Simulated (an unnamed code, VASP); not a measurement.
## BiTe in VASP and in the unnamed code

Contents of INCAR:

```
PREC = Accurate ; ENCUT = 520
EDIFF = 1E-6 ; ISMEAR = 0
SIGMA = 0.15 ; LREAL = F
LASPH = T ; NELM = 100
ALGO = Normal ; ISIF = 2
LWAVE = F ; LCHARG = F
GGA = PS ; NBANDS = 18
```

The input KPOINTS:

```
regular mesh
0
Gamma
  14 14 14
```

The input POSCAR:

```
BiTe
1.0
    0.0000000000      3.2350000000      3.2350000000
    3.2350000000      0.0000000000      3.2350000000
    3.2350000000      3.2350000000      0.0000000000
Bi Te
1 1
Direct
    0.0000000000      0.0000000000      0.0000000000
    0.5115919629      0.4884080371      0.5115919629
```

Input for the unnamed code:

```yaml
crystal:
  lattice:
    - [0.0, 3.235, 3.235]
    - [3.235, 0.0, 3.235]
    - [3.235, 3.235, 0.0]
  atoms:
    - { symbol: Bi, position: [0.0, 0.0, 0.0] }
    - { symbol: Te, position: [0.5115919629, 0.4884080371, 0.5115919629] }
basis:
  ecutwfc: 420
kpoints:
  mp_grid: { grid: [14, 14, 14] }
hamiltonian:
  xc: pbesol
scf:
  occupations: { method: gaussian, width: 0.15 }
output:
  forces: true
  stress: true
  eigenvalues: true
```

Change from the starting cell: all Te atoms moved +0.075 Å, as atom 2 along Cartesian [0 1 0].

Alike in both runs: task single point; functional PBEsol; k mesh 14 × 14 × 14; occupations gaussian, width 0.15 eV; no spin polarisation.

```csv
,VASP,unnamed code
version,VASP 6.6.1,unnamed code
potentials or method,"VASP PAW PBE potentials, release 64 (Bi_d, Te)","scalar-relativistic, plane waves, PAW"
plane-wave cutoff (eV),520,420
valence electrons in the cell,21,31
```

|  | VASP | unnamed code | unnamed code less VASP |
| --- | --- | --- | --- |
| gap on the k mesh at the Fermi level (eV) | none | none | - |
| pressure (GPa) | -1.6 | -1.6 | +0.02 |
| traceless stress, the component that is largest in VASP (GPa) | 0.09 | 0.09 | -0.001 |
| rms of the force components (eV/Å) | 0.100 | 0.099 | -0.0008 |

VASP's potentials were made for PBE, not for PBEsol. Atom by atom the forces differ by 0.001 eV/Å (rms over components). A gap of «none» marks a metal or a gap that the smearing closes. VASP's potentials hold 21 valence electrons a cell and the unnamed code's 31, so a difference there can come from the potentials and not from the codes.

Spin-orbit coupling is off throughout.

Cost of the runs:

- unnamed code: 33 s of wall time on 1 thread of an Intel Xeon Platinum 8259CL (Skylake/Cascade Lake), started by `dft run input.yaml --threads 1 --pin off --max-ram 2560MiB --backend cpu --events-out ev --progress --plain --runs-dir out`.

Each run was timed once on a shared host, so it is rough. A run may also have computed things that aren't shown. The unnamed code was a development build. These times show the scale of the cost.
